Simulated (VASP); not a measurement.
# SiGeO4 (P1) in VASP: a series of runs, part 2 of 2

VASP 6.6.1.

### 3 Single point, PBEsol

Input file INCAR:

```
SYSTEM = SiGeO4
ALGO = Normal ; EDIFF = 1E-6
ENCUT = 600 ; GGA = PS
GGA_COMPAT = .False. ; ISIF = 2
ISMEAR = -1 ; LASPH = .True.
LCHARG = .False. ; LREAL = .False.
LWAVE = .False. ; NBANDS = 54
NELECT = 82.0 ; NELM = 120
PREC = Accurate ; SIGMA = 0.05
```

Input file KPOINTS:

```
k-points
0
Gamma
  2 2 2
  0 0 0
```

Input file POSCAR:

```
SiGeO4
1.0
    4.2831100000      0.0000000000      0.0000000000
    0.0000000000      4.2831100000      0.0000000000
    0.0000000000      0.0000000000      5.5134300000
Si Ge O
2 2 8
Direct
    0.9868150000      0.9760400000      0.9629010000
    0.4569550000      0.4619010000      0.7298240000
    0.0220550000      0.0191740000      0.4675240000
    0.5129400000      0.5064230000      0.2611660000
    0.3208820000      0.3329110000      0.9876190000
    0.3031180000      0.3341950000      0.4880880000
    0.6910400000      0.6361620000      0.0112730000
    0.7140180000      0.7165970000      0.4973380000
    0.1493130000      0.8243470000      0.2561170000
    0.1561730000      0.8145250000      0.7686880000
    0.8122120000      0.1891120000      0.2412860000
    0.8184000000      0.2268880000      0.7316880000
```

Potentials or basis: VASP PAW PBE potentials, release 64 (Si, Ge_d, O).

Command:

```sh
cat potpaw_PBE.64/Si/POTCAR potpaw_PBE.64/Ge_d/POTCAR potpaw_PBE.64/O/POTCAR > POTCAR
mpirun -np 1 vasp_std > vasp.out
```

OUTCAR:

```text
SYSTEM = SiGeO4
   EDIFF = 1E-6
   ENCUT = 600
   GGA = PS
   ISIF = 2
   ISMEAR = -1
   LASPH = .True.
   LREAL = .False.
   NELECT = 82.0
   NELM = 120
   PREC = Accurate

 ion  position               nearest neighbor table
   1  0.987  0.976  0.963-  10 1.47  12 1.82   9 1.88  11 1.94   7 1.95   5 2.10   3 2.74   3 2.79

   2  0.457  0.462  0.730-   6 1.58   5 1.63  12 1.85   7 1.99  10 2.00   8 2.01   4 2.60   4 2.95
                             3 3.03
   3  0.022  0.019  0.468-   9 1.53  11 1.70   6 1.81   8 1.86  12 1.92  10 1.96   1 2.74   1 2.79
[... 664 lines left out ...]

 VOLUME and BASIS-vectors are now :
 -----------------------------------------------------------------------------
  energy-cutoff  :      600.00
  volume of cell :      101.14
      direct lattice vectors                 reciprocal lattice vectors
     4.283110000  0.000000000  0.000000000     0.233475208  0.000000000  0.000000000
     0.000000000  4.283110000  0.000000000     0.000000000  0.233475208  0.000000000
     0.000000000  0.000000000  5.513430000     0.000000000  0.000000000  0.181375296

 POSITION                                       TOTAL-FORCE (eV/Angst)
 -----------------------------------------------------------------------------------
      4.22664      4.18049      5.30889        -4.925710      4.704866      8.864240
      1.95719      1.97837      4.02383         4.307185      3.852365      3.503094
      0.09446      0.08212      2.57766        -3.495339      3.513207     10.365126
      2.19698      2.16907      1.43992        -0.584705      0.711337     -1.030025
      1.37437      1.42589      5.44517        -3.640842     -3.664097      0.279697
      1.29829      1.43139      2.69104        -1.647859     -1.826885      0.658977
      2.95980      2.72475      0.06215         3.348427      4.938406     -5.078174
      3.05822      3.06926      2.74204        -2.792123     -1.305538      2.206924
      0.63952      3.53077      1.41208         6.831290     -7.156127     -9.994664
      0.66891      3.48870      4.23811         6.623165     -5.082526     -6.969967
      3.47879      0.80999      1.33031        -2.663573      1.837073     -3.957581
      3.50530      0.97179      4.03411        -1.359918     -0.522080      1.152353
 -----------------------------------------------------------------------------------
    total drift:                               -0.000443      0.000737      0.000944

  FREE ENERGIE OF THE ION-ELECTRON SYSTEM (eV)
  ---------------------------------------------------
  free  energy   TOTEN  =       -95.2200053312 eV

  energy  without entropy=      -95.1644412012  energy(sigma->0) =      -95.19222327
```

OSZICAR:

```text
N       E                     dE             d eps       ncg     rms          rms(c)
DAV:   1     0.101777580537E+04    0.10178E+04   -0.43365E+04  1298   0.368E+03
DAV:   2     0.965421633155E+02   -0.92123E+03   -0.85009E+03   992   0.104E+03
DAV:   3    -0.868144456418E+02   -0.18336E+03   -0.17821E+03   890   0.244E+02
DAV:   4    -0.101320502044E+03   -0.14506E+02   -0.14314E+02  1104   0.770E+01
DAV:   5    -0.101757343642E+03   -0.43684E+00   -0.43558E+00  1032   0.135E+01    0.216E+01
DAV:   6    -0.956666328066E+02    0.60907E+01   -0.17252E+01  1378   0.756E+01    0.103E+01
DAV:   7    -0.956405211931E+02    0.26112E-01   -0.41078E+00  1192   0.138E+01    0.691E+00
DAV:   8    -0.953186990862E+02    0.32182E+00   -0.17445E+00  1226   0.818E+00    0.381E+00
DAV:   9    -0.952841386429E+02    0.34560E-01   -0.56812E-01  1266   0.578E+00    0.265E+00
DAV:  10    -0.952241864107E+02    0.59952E-01   -0.19915E-01  1146   0.301E+00    0.893E-01
DAV:  11    -0.952208057710E+02    0.33806E-02   -0.37402E-02  1154   0.132E+00    0.515E-01
DAV:  12    -0.952209839596E+02   -0.17819E-03   -0.11752E-02  1344   0.869E-01    0.416E-01
DAV:  13    -0.952201737550E+02    0.81020E-03   -0.43791E-03  1320   0.490E-01    0.214E-01
DAV:  14    -0.952200240150E+02    0.14974E-03   -0.89607E-04  1120   0.210E-01    0.121E-01
DAV:  15    -0.952200040271E+02    0.19988E-04   -0.27952E-04  1328   0.136E-01    0.470E-02
DAV:  16    -0.952200083814E+02   -0.43543E-05   -0.70296E-05  1320   0.769E-02    0.173E-02
DAV:  17    -0.952200052060E+02    0.31754E-05   -0.20256E-05  1272   0.362E-02    0.851E-03
DAV:  18    -0.952200053312E+02   -0.12516E-06   -0.22931E-06   664   0.159E-02
   1 F= -.95220005E+02 E0= -.95192223E+02  d E =-.555641E-01
```

It took 43 s on 1 thread of Intel Xeon 8481C, shared host; peak memory 0.25 GiB.

What came out:

* Free energy: -95.2200 eV
* Largest force: 14.063 eV/Å

Forces in eV/Å, atoms in the order of the input:
```
Si  -4.926  4.705  8.864
Si   4.307  3.852  3.503
Ge  -3.495  3.513 10.365
Ge  -0.585  0.711 -1.030
O   -3.641 -3.664  0.280
O   -1.648 -1.827  0.659
O    3.348  4.938 -5.078
O   -2.792 -1.306  2.207
O    6.831 -7.156 -9.995
O    6.623 -5.083 -6.970
O   -2.664  1.837 -3.958
O   -1.360 -0.522  1.152
```

Caveat: the k points lie up to 0.73 Å⁻¹ apart; the cell carries a net charge on a neutralising background, which shifts energy and pressure; the cell is charged against a uniform background, so pressure and absolute levels hang on convention; semilocal functionals underestimate gaps, and a narrow one can read as zero; the PAW data sets were made with another functional, which shifts forces and pressure a little.

### 4 Single point, PBEsol

Input file INCAR:

```
PREC = Accurate ; ENCUT = 600
EDIFF = 1E-6 ; ISMEAR = -1
SIGMA = 0.05 ; LREAL = False
LASPH = True ; NELM = 120
ALGO = Normal ; ISIF = 2
LWAVE = False ; LCHARG = False
GGA = PS ; NBANDS = 54
GGA_COMPAT = False
```

Input file KPOINTS:

```
regular mesh
0
Gamma
  3 3 3
```

POSCAR is that of step 3.

Potentials or basis: VASP PAW PBE potentials, release 64 (Si, Ge_d, O).

Command:

```sh
cat potpaw_PBE.64/Si/POTCAR potpaw_PBE.64/Ge_d/POTCAR potpaw_PBE.64/O/POTCAR > POTCAR
mpirun -np 1 vasp_std > vasp.out
```

OUTCAR:

```text
PREC = Accurate
   ENCUT = 600
   EDIFF = 1E-6
   ISMEAR = -1
   LREAL = False
   LASPH = True
   NELM = 120
   ISIF = 2
   GGA = PS

 ion  position               nearest neighbor table
   1  0.987  0.976  0.963-  10 1.47  12 1.82   9 1.88  11 1.94   7 1.95   5 2.10   3 2.74   3 2.79

   2  0.457  0.462  0.730-   6 1.58   5 1.63  12 1.85   7 1.99  10 2.00   8 2.01   4 2.60   4 2.95
                             3 3.03
   3  0.022  0.019  0.468-   9 1.53  11 1.70   6 1.81   8 1.86  12 1.92  10 1.96   1 2.74   1 2.79
                             2 3.03
   4  0.513  0.506  0.261-   7 1.67   6 1.71   8 1.80  11 1.87   5 1.87   9 2.07   2 2.60   2 2.95

[... 1019 lines left out ...]
  energy-cutoff  :      600.00
  volume of cell :      101.14
      direct lattice vectors                 reciprocal lattice vectors
     4.283110000  0.000000000  0.000000000     0.233475208  0.000000000  0.000000000
     0.000000000  4.283110000  0.000000000     0.000000000  0.233475208  0.000000000
     0.000000000  0.000000000  5.513430000     0.000000000  0.000000000  0.181375296

 POSITION                                       TOTAL-FORCE (eV/Angst)
 -----------------------------------------------------------------------------------
      4.22664      4.18049      5.30889        -5.659158      4.660764      8.855838
      1.95719      1.97837      4.02383         5.522777      4.108373      5.374439
      0.09446      0.08212      2.57766        -5.196364      3.105640      9.527943
      2.19698      2.16907      1.43992         1.016468      1.252952     -2.792001
      1.37437      1.42589      5.44517        -4.640137     -4.781109     -0.122464
      1.29829      1.43139      2.69104        -1.685004     -1.804531      0.971236
      2.95980      2.72475      0.06215         3.785093      6.770557     -5.334057
      3.05822      3.06926      2.74204        -3.818801     -2.156855      2.272481
      0.63952      3.53077      1.41208         7.449216     -6.960432     -9.257880
      0.66891      3.48870      4.23811         6.755905     -4.895256     -7.257648
      3.47879      0.80999      1.33031        -2.377037      1.738666     -2.943151
      3.50530      0.97179      4.03411        -1.152958     -1.038768      0.705266
 -----------------------------------------------------------------------------------
    total drift:                               -0.000987      0.000250      0.000146

  FREE ENERGIE OF THE ION-ELECTRON SYSTEM (eV)
  ---------------------------------------------------
  free  energy   TOTEN  =       -82.6253711462 eV

  energy  without entropy=      -82.6253711461  energy(sigma->0) =      -82.62537115
```

OSZICAR:

```text
N       E                     dE             d eps       ncg     rms          rms(c)
DAV:   1     0.106325007664E+04    0.10633E+04   -0.45069E+04  2278   0.379E+03
DAV:   2     0.111264952718E+03   -0.95199E+03   -0.88021E+03  1732   0.107E+03
DAV:   3    -0.786112543711E+02   -0.18988E+03   -0.18683E+03  1586   0.251E+02
DAV:   4    -0.934261290705E+02   -0.14815E+02   -0.14674E+02  1896   0.790E+01
DAV:   5    -0.938717445829E+02   -0.44562E+00   -0.44437E+00  1808   0.135E+01    0.244E+01
DAV:   6    -0.827655923523E+02    0.11106E+02   -0.31418E+01  2464   0.912E+01    0.101E+01
DAV:   7    -0.827338274064E+02    0.31765E-01   -0.40391E+00  1712   0.962E+00    0.449E+00
DAV:   8    -0.826395832610E+02    0.94244E-01   -0.33383E-01  2320   0.634E+00    0.141E+00
DAV:   9    -0.826245402537E+02    0.15043E-01   -0.51474E-02  2392   0.342E+00    0.322E-01
DAV:  10    -0.826253051145E+02   -0.76486E-03   -0.98434E-03  2042   0.609E-01    0.224E-01
DAV:  11    -0.826253404219E+02   -0.35307E-04   -0.76924E-04  2120   0.224E-01    0.994E-02
DAV:  12    -0.826253675196E+02   -0.27098E-04   -0.18537E-04  2050   0.977E-02    0.260E-02
DAV:  13    -0.826253714403E+02   -0.39207E-05   -0.22721E-05  2408   0.450E-02    0.745E-03
DAV:  14    -0.826253711462E+02    0.29409E-06   -0.34926E-06  1514   0.152E-02
   1 F= -.82625371E+02 E0= -.82625371E+02  d E =-.335204E-10
```

It took 84 s on 1 thread of Intel Xeon 8481C, shared host; peak memory 0.27 GiB.

What came out:

```yaml
Free_energy: -82.6254 eV
Pressure: 36.8 GPa
Largest_force: 13.771 eV/Å
Band_gap_on_the_k_mesh: 3.26 eV
```

Forces on the atoms (eV/Å):
```
Si  -5.659  4.661  8.856
Si   5.523  4.108  5.374
Ge  -5.196  3.106  9.528
Ge   1.016  1.253 -2.792
O   -4.640 -4.781 -0.122
O   -1.685 -1.805  0.971
O    3.785  6.771 -5.334
O   -3.819 -2.157  2.272
O    7.449 -6.960 -9.258
O    6.756 -4.895 -7.258
O   -2.377  1.739 -2.943
O   -1.153 -1.039  0.705
```

Levels at points of the mesh, in eV from the valence-band top:
| k point | band 38 | band 39 | band 40 | band 41 | band 42 | band 43 | band 44 | band 45 | band 46 | band 47 |
| --- | --- | --- | --- | --- | --- | --- | --- | --- | --- | --- |
| (0.00, 0.00, 0.00) | -2.02 | -1.72 | -1.05 | -0.59 | 0.00 | 3.26 | 5.24 | 6.31 | 6.64 | 7.75 |

Caveat: the k points lie up to 0.49 Å⁻¹ apart; the PAW data sets were made with another functional, which shifts forces and pressure a little.
